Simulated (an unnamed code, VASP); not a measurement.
**BF in VASP and in the unnamed code**

INCAR

```
  PREC = Accurate
  ENCUT = 600
  EDIFF = 1E-6
  ISMEAR = 1
  SIGMA = 0.0171
  LREAL = F
  LASPH = T
  NELM = 120
  ALGO = Normal
  ISIF = 2
  LWAVE = F
  LCHARG = F
  GGA = PE
  NBANDS = 12
  GGA_COMPAT = F
```

KPOINTS

```
Automatic mesh
0
Gamma
  7 7 7
```

File POSCAR:

```
BF
1.0
    0.0000000000      2.0767430000      2.0767430000
    2.0767430000      0.0000000000      2.0767430000
    2.0767430000      2.0767430000      0.0000000000
F B
1 1
Direct
    0.0000000000      0.0000000000      0.0000000000
    0.5000000000      0.5000000000      0.5000000000
```

Input for the unnamed code:

```yaml
crystal:
  lattice:
    - [0.0, 2.076743, 2.076743]
    - [2.076743, 0.0, 2.076743]
    - [2.076743, 2.076743, 0.0]
  atoms:
    - { symbol: F, position: [0.0, 0.0, 0.0] }
    - { symbol: B, position: [0.5, 0.5, 0.5] }
  symmetry: { tolerance: 0.0003 }
kpoints:
  mp_grid: { grid: [7, 7, 7], shift: [0, 0, 0] }
magnetization:
  spin_polarized: false
scf:
  occupations: { method: cold, width: 0.025 }
hamiltonian:
  pseudopotentials: { kind: paw }
  xc: pbe
basis:
  ecutwfc: 420
output:
  forces: true
  stress: true
  eigenvalues: true
```

Alike in both runs: task single point; functional PBE; k mesh 7 × 7 × 7; no spin polarisation.

|  | VASP | unnamed code |
| --- | --- | --- |
| version | VASP 6.6.1 | unnamed code |
| potentials or method | VASP PAW PBE potentials, release 64 (F, B), cutoff 600 eV | PAW plane waves |
| occupations | methfessel-paxton of order 1, width 0.0171 eV | cold, width 0.025 eV |
| valence electrons in the cell | 10 | 10 |

```csv
,VASP,unnamed code,unnamed code less VASP
gap on the k mesh at the Fermi level (eV),0.13,0.13,-0.005
```

Run times:

- unnamed code: 0.8 s of wall time on 1 thread of an AMD EPYC 7R43 (Zen 3), started by `dft run input.yaml --threads 1 --pin off --max-ram 2560MiB --backend cpu --events-out ev --progress --plain --runs-dir out`.

Each run was timed once on a host shared with other jobs, which can slow it. A time includes anything else that the run computed. The unnamed code was a development build. These times show the scale of the cost.
